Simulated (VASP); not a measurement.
# FeO (rock salt type) (Fm-3m) in VASP: a series of runs

The runs below take FeO (rock salt type) through single point, with PBE.

All numbers are computed with VASP 6.6.1; they aren't measurements. Logs are shortened: lines on timing, memory, paths and dates and some standing lists are left out, and cuts for length are marked.

## Step 1: The cell of the first run

It takes space group Fm-3m (No. 225, cubic). Conventional cell: a = 4.146 Å, b = 4.146 Å, c = 4.146 Å, α = 90.00°, β = 90.00°, γ = 90.00°. Within 2.7 Å of Fe (site symmetry m-3m) lie 6 O at 2.07 Å. O (site symmetry m-3m) has 6 Fe at 2.07 Å within 2.7 Å.

## Step 2: Single point, PBE

The input, INCAR:

```
SYSTEM = FeO
ALGO = Normal ; EDIFF = 1E-6
ENCUT = 520 ; GGA = PE
ISIF = 2 ; ISMEAR = -1
LASPH = .True. ; LCHARG = .False.
LREAL = .False. ; LWAVE = .False.
NBANDS = 14 ; NELM = 80
PREC = Accurate ; SIGMA = 0.06122561905347299
```

The input, KPOINTS:

```
k-points
0
Gamma
  46 46 46
  0 0 0
```

The input, POSCAR:

```
FeO
1.0
    0.0000000000      2.0731714524      2.0731714524
    2.0731714524      0.0000000000      2.0731714524
    2.0731714524      2.0731714524      0.0000000000
Fe O
1 1
Direct
    0.0000000000      0.0000000000      0.0000000000
    0.5000000000      0.5000000000      0.5000000000
```

Potentials or basis: VASP PAW PBE potentials, release 64 (Fe, O).

The run is started by

```
> cat potpaw_PBE.64/Fe/POTCAR potpaw_PBE.64/O/POTCAR > POTCAR
> mpirun -np 1 vasp_std > vasp.out
```

OUTCAR:

```text
SYSTEM = FeO
   EDIFF = 1E-6
   ENCUT = 520
   GGA = PE
   ISIF = 2
   ISMEAR = -1
   LASPH = .True.
   LREAL = .False.
   NELM = 80
   PREC = Accurate

 ion  position               nearest neighbor table
   1  0.000  0.000  0.000-   2 2.07   2 2.07   2 2.07   2 2.07   2 2.07   2 2.07
   2  0.500  0.500  0.500-   1 2.07   1 2.07   1 2.07   1 2.07   1 2.07   1 2.07

  LATTYP: Found a face centered cubic cell.
 ALAT       =     4.1463429048

  Lattice vectors:

 A1 = (   0.0000000000,   2.0731714524,   2.0731714524)
 A2 = (   2.0731714524,   0.0000000000,   2.0731714524)
 A3 = (   2.0731714524,   2.0731714524,   0.0000000000)

Analysis of symmetry for initial positions (statically):
=====================================================================
 Subroutine PRICEL returns:
 Original cell was already a primitive cell.

 Routine SETGRP: Setting up the symmetry group for a
 face centered cubic supercell.

 Subroutine GETGRP returns: Found 48 space group operations
 (whereof 48 operations were pure point group operations)
 out of a pool of 48 trial point group operations.

The static configuration has the point symmetry O_h .

Analysis of symmetry for dynamics (positions and initial velocities):
=====================================================================
 Subroutine PRICEL returns:
 Original cell was already a primitive cell.

 Routine SETGRP: Setting up the symmetry group for a
 face centered cubic supercell.

 Subroutine GETGRP returns: Found 48 space group operations
 (whereof 48 operations were pure point group operations)
 out of a pool of 48 trial point group operations.

The dynamic configuration has the point symmetry O_h .

 Subroutine INISYM returns: Found 48 space group operations
 (whereof 48 operations are pure point group operations),
 and found     1 'primitive' translations

----------------------------------------------------------------------------------------

                                     Primitive cell

  volume of cell :      17.8211

  direct lattice vectors                    reciprocal lattice vectors
     0.000000000  2.073171452  2.073171452    -0.241176387  0.241176387  0.241176387
     2.073171452  0.000000000  2.073171452     0.241176387 -0.241176387  0.241176387
     2.073171452  2.073171452  0.000000000     0.241176387  0.241176387 -0.241176387

  length of vectors
     2.931907185  2.931907185  2.931907185     0.417729755  0.417729755  0.417729755

  position of ions in fractional coordinates (direct lattice)
     0.000000000  0.000000000  0.000000000
     0.500000000  0.500000000  0.500000000

  ion indices of the primitive-cell ions
   primitive index   ion index
                 1           1
                 2           2

----------------------------------------------------------------------------------------

 KPOINTS: k-points

Automatic generation of k-mesh.
 Grid dimensions read from file:
 generate k-points for:   46   46   46

 Generating k-lattice:

  Cartesian coordinates                     Fractional coordinates (reciprocal lattice)
    -0.005242965  0.005242965  0.005242965     0.021739130  0.000000000  0.000000000
     0.005242965 -0.005242965  0.005242965     0.000000000  0.021739130  0.000000000
     0.005242965  0.005242965 -0.005242965     0.000000000  0.000000000  0.021739130

  Length of vectors
     0.009081082  0.009081082  0.009081082

  Shift w.r.t. Gamma in fractional coordinates (k-lattice)
     0.000000000  0.000000000  0.000000000

 Subroutine IBZKPT returns following result:
 ===========================================

 Found   2456 irreducible k-points:

 Following reciprocal coordinates:
            Coordinates               Weight
  0.000000  0.000000  0.000000      1.000000
  0.021739  0.000000  0.000000      8.000000
  0.043478  0.000000  0.000000      8.000000
  0.065217  0.000000  0.000000      8.000000
  0.086957  0.000000  0.000000      8.000000
  0.108696  0.000000  0.000000      8.000000
[... 16 lines left out ...]
  0.478261  0.000000  0.000000      8.000000
  0.500000  0.000000  0.000000      4.000000
 [... further k-points ...]
   k-points           NKPTS =   2456   k-points in BZ     NKDIM =   2456   number of bands    NBANDS=     14
   number of dos      NEDOS =    301   number of ions     NIONS =      2
   total plane-waves  NPLWV =  13824
   dimension x,y,z NGX =    24 NGY =   24 NGZ =   24
   dimension x,y,z NGXF=    48 NGYF=   48 NGZF=   48
   ions per type =               1   1
   NGX,Y,Z   is equivalent  to a cutoff of  13.61, 13.61, 13.61 a.u.
   NGXF,Y,Z  is equivalent  to a cutoff of  27.22, 27.22, 27.22 a.u.
 SYSTEM =  FeO
   PREC   = accura    normal or accurate (medium, high low for compatibility)
   ISTART =      0    job   : 0-new  1-cont  2-samecut
   ICHARG =      2    charge: 1-file 2-atom 10-const
   ISPIN  =      1    spin polarized calculation?
   LNONCOLLINEAR =      F non collinear calculations
   LSORBIT =      F    spin-orbit coupling
   LASPH  =      T    aspherical Exc in radial PAW
   ENCUT  =  520.0 eV  38.22 Ry    6.18 a.u.   5.45  5.45  5.45*2*pi/ulx,y,z
   NELM   =     80;   NELMIN=  2; NELMDL= -5     # of ELM steps
   EDIFF  = 0.1E-05   stopping-criterion for ELM
   LREAL  =      F    real-space projection
   EDIFFG = 0.1E-04   stopping-criterion for IOM
   NSW    =      0    number of steps for IOM
   IBRION =     -1    ionic relax: 0-MD 1-quasi-New 2-CG
   NFREE  =      0    steps in history (QN), initial steepest desc. (CG)
   ISIF   =      2    stress and relaxation
   ISYM   =      2    0-nonsym 1-usesym 2-fastsym
   POTIM  = 0.5000    time-step for ionic-motion
   TEBEG  =    0.0;   TEEND  =   0.0 temperature during run
   PSTRESS=    0.0 pullay stress
   NELECT =      14.0000    total number of electrons
   NUPDOWN=      -1.0000    fix difference up-down
   EMIN   =  10.00;   EMAX   =-10.00  energy-range for DOS
   EFERMI =   0.00;   METHOD = LEGACY
   ISMEAR =    -1;   SIGMA  =   0.06  broadening in eV -4-tet -1-fermi 0-gaus
   EFERMI_NEDOS =   21; number of points for ismear=-14 and -15
   IALGO  =     38    algorithm
   IMIX   =      4    mixing-type and parameters
     AMIX     =   0.40;   BMIX     =  1.00
     AMIX_MAG =   1.60;   BMIX_MAG =  1.00
  volume/ion in A,a.u.               =       8.91        60.13
  Fermi-wavevector in a.u.,A,eV,Ry     =   1.510563  2.854551 31.045798  2.281802
  Thomas-Fermi vector in A             =   2.620737
   LORBIT       =      0    0 simple, 1 ext, 2 COOP (PROOUT), +10 PAW based schemes
   GGA     = PE    functional components
   LHFCALC =     F    Hartree Fock is set to
   AEXX    =    0.0000 exact exchange contribution
   IVDW    =     0    specifies the selected vdW correction
   LEPSILON=     F    determine dielectric tensor
   LRPA    =     F    only Hartree local field effects (RPA)
 non-spin polarized calculation
  energy-cutoff  :      520.00
  volume of cell :       17.82
 maximum number of plane-waves:       531
 NGX is ok and might be reduce to    24
   NGX = 11   NGY = 11   NGZ = 11

 number of electron      14.0000006 magnetization

 Free energy of the ion-electron system (eV)
  ---------------------------------------------------
  ext. energy  EPLUGINS =         0.00000000
  ---------------------------------------------------
  free energy    TOTEN  =       -13.80222377 eV

  energy without entropy =      -13.73165067  energy(sigma->0) =      -13.76693722

 E-fermi :   6.9101     XC(G=0): -12.8874

 val. band max:        6.9100259807   @ k =   0.3913   0.3696   0.0217
 cond. band min:       6.9101457524   @ k =   0.4565   0.3261   0.0000
 fundamental gap:      0.0001197717
 Fermi energy:         6.9101001925

 k-point     1 :       0.0000    0.0000    0.0000
  band No.  band energies     occupation
      1     -14.5971      2.00000
      2       2.7931      2.00000
      3       2.7931      2.00000
      4       2.7931      2.00000
      5       5.3309      2.00000
      6       5.3311      2.00000
      7       5.3311      2.00000
      8       5.9189      2.00000
      9       5.9192      2.00000
     10       8.5368      0.00000
     11      23.5080      0.00000
     12      26.1076      0.00000
     13      26.1076      0.00000
     14      26.1076      0.00000

 k-point     2 :       0.0217    0.0000    0.0000
  band No.  band energies     occupation
      1     -14.5914      2.00000
      2       2.7527      2.00000
      3       2.7729      2.00000
      4       2.7729      2.00000
      5       5.3382      2.00000
      6       5.3384      2.00000
      7       5.3419      2.00000
      8       5.9401      2.00000
      9       5.9403      2.00000
     10       8.5690      0.00000
     11      23.4353      0.00000
     12      26.0977      0.00000
     13      26.0977      0.00000
     14      26.1503      0.00000

 k-point     3 :       0.0435    0.0000    0.0000
  band No.  band energies     occupation
      1     -14.5746      2.00000
      2       2.6360      2.00000
      3       2.7144      2.00000
      4       2.7144      2.00000
      5       5.3590      2.00000
      6       5.3591      2.00000
      7       5.3723      2.00000
      8       6.0023      2.00000
      9       6.0025      2.00000
     10       8.6634      0.00000
     11      23.2324      0.00000
     12      26.0665      0.00000
     13      26.0665      0.00000
     14      26.2638      0.00000
[... 324 lines left out ...]
 k-point    23 :       0.4783    0.0000    0.0000
  band No.  band energies     occupation
      1     -13.2125      2.00000
      2      -2.1487      2.00000
      3       0.5401      2.00000
      4       0.5402      2.00000
      5       6.5354      1.99561
      6       6.5356      1.99560
      7       6.8236      1.60818
      8       8.9380      0.00000
      9       8.9382      0.00000
     10      12.1512      0.00000
     11      17.3704      0.00000
     12      21.4245      0.00000
     13      21.4245      0.00000
     14      29.3333      0.00000

 k-point    24 :       0.5000    0.0000    0.0000
  band No.  band energies     occupation
      1     -13.2047      2.00000
      2      -2.1668      2.00000
      3       0.5332      2.00000
      4       0.5333      2.00000
      5       6.5414      1.99516
      6       6.5415      1.99515
      7       6.8345      1.54910
      8       8.9496      0.00000
      9       8.9498      0.00000
     10      12.1492      0.00000
     11      17.3641      0.00000
     12      21.4023      0.00000
     13      21.4023      0.00000
     14      29.3564      0.00000

 [... further k-points ...]

------------------------ aborting loop because EDIFF is reached ----------------------------------------

  FORCE on cell =-STRESS in cart. coord.  units (eV):
  Direction    XX          YY          ZZ          XY          YZ          ZX
  --------------------------------------------------------------------------------------
  -------------------------------------------------------------------------------------
  Total       -0.8399158     -0.8399158     -0.8399158      0.0000000      0.0000000      0.0000000
  in kB      -75.5110821    -75.5110821    -75.5110821      0.0000000      0.0000000      0.0000000
  external PRESSURE =     -75.5110821 kB  Pullay stress =       0.0000000 kB

 VOLUME and BASIS-vectors are now :
 -----------------------------------------------------------------------------
  energy-cutoff  :      520.00
  volume of cell :       17.82
      direct lattice vectors                 reciprocal lattice vectors
     0.000000000  2.073171452  2.073171452    -0.241176387  0.241176387  0.241176387
     2.073171452  0.000000000  2.073171452     0.241176387 -0.241176387  0.241176387
     2.073171452  2.073171452  0.000000000     0.241176387  0.241176387 -0.241176387

 POSITION                                       TOTAL-FORCE (eV/Angst)
 -----------------------------------------------------------------------------------
      0.00000      0.00000      0.00000         0.000000      0.000000      0.000000
      2.07317      2.07317      2.07317        -0.000000     -0.000000     -0.000000
 -----------------------------------------------------------------------------------
    total drift:                                0.000000     -0.000000     -0.000000

  FREE ENERGIE OF THE ION-ELECTRON SYSTEM (eV)
  ---------------------------------------------------
  free  energy   TOTEN  =       -13.8022237731 eV

  energy  without entropy=      -13.7316506740  energy(sigma->0) =      -13.76693722
```

Run time: 6.8 min. Hardware: 1 thread of Intel Xeon 6975P-C (Granite Rapids), shared host; peak memory 0.74 GiB.

Results:

```yaml
Free_energy: -13.8022 eV
Pressure: -7.6 GPa
Band_gap_on_the_k_mesh: zero (bands 7 and 8 overlap by 1.02 eV)
```

Levels at points of the mesh, in eV from the Fermi level:
| k point | band 5 | band 6 | band 7 | band 8 | band 9 | band 10 |
| --- | --- | --- | --- | --- | --- | --- |
| (0.00, 0.00, 0.00) | -1.58 | -1.58 | -1.58 | -0.99 | -0.99 | 1.63 |
| (0.50, 0.00, 0.00) | -0.37 | -0.37 | -0.08 | 2.04 | 2.04 | 5.24 |
| (0.50, 0.50, 0.00) | -3.01 | -0.42 | 0.02 | 0.03 | 0.22 | 7.50 |

Caveat: the cell stands under tension; the run has no spin polarisation; semilocal functionals often make such compounds metallic where correlation or magnetic order opens a gap, which also shifts bond lengths. With open d or f shells a metallic result of PBE can be an artefact of self-interaction; +U or a hybrid may open a gap.

## Step 3: Single point, PBE

This run uses another cell than the first one, of 9.08 Å³/atom.

The input, INCAR:

```
PREC = Accurate
ENCUT = 520
EDIFF = 1E-6
ISMEAR = -1
SIGMA = 0.06122561905347299
LREAL = F
LASPH = T
NELM = 80
ALGO = Normal
ISIF = 2
LWAVE = F
LCHARG = F
GGA = PE
NBANDS = 14
```

The input, KPOINTS:

```
regular mesh
0
Gamma
  46 46 46
```

The input, POSCAR:

```
FeO
1.0
    0.0000000000      2.0863767221      2.0863767221
    2.0863767221      0.0000000000      2.0863767221
    2.0863767221      2.0863767221      0.0000000000
Fe O
1 1
Direct
    0.0000000000      0.0000000000      0.0000000000
    0.5000000000      0.5000000000      0.5000000000
```

Potentials or basis: VASP PAW PBE potentials, release 64 (Fe, O).

The run is started by

```
> cat potpaw_PBE.64/Fe/POTCAR potpaw_PBE.64/O/POTCAR > POTCAR
> mpirun -np 1 vasp_std > vasp.out
```

It took 7 min on 1 thread of Intel Xeon 6975P-C (Granite Rapids), shared host; peak memory 0.74 GiB.

Results (log left out):

```
Free energy            : -13.7825 eV
Pressure               : -11.2 GPa
Band gap on the k mesh : zero (bands 7 and 8 overlap by 0.98 eV)
```

Levels at points of the mesh, in eV from the Fermi level:
| k point | band 3 | band 4 | band 5 | band 6 | band 7 | band 8 | band 9 | band 10 | band 11 | band 12 |
| --- | --- | --- | --- | --- | --- | --- | --- | --- | --- | --- |
| (0.00, 0.00, 0.00) | -4.03 | -4.03 | -1.53 | -1.53 | -1.53 | -0.96 | -0.96 | 1.52 | 16.54 | 19.03 |
| (0.50, 0.00, 0.00) | -6.23 | -6.23 | -0.36 | -0.36 | -0.07 | 1.98 | 1.98 | 5.20 | 10.26 | 14.36 |
| (0.50, 0.50, 0.00) | -5.21 | -5.21 | -2.91 | -0.40 | 0.02 | 0.02 | 0.19 | 7.35 | 9.97 | 12.70 |

Caveat: the cell stands under tension; the run has no spin polarisation; semilocal functionals often make such compounds metallic where correlation or magnetic order opens a gap, which also shifts bond lengths.
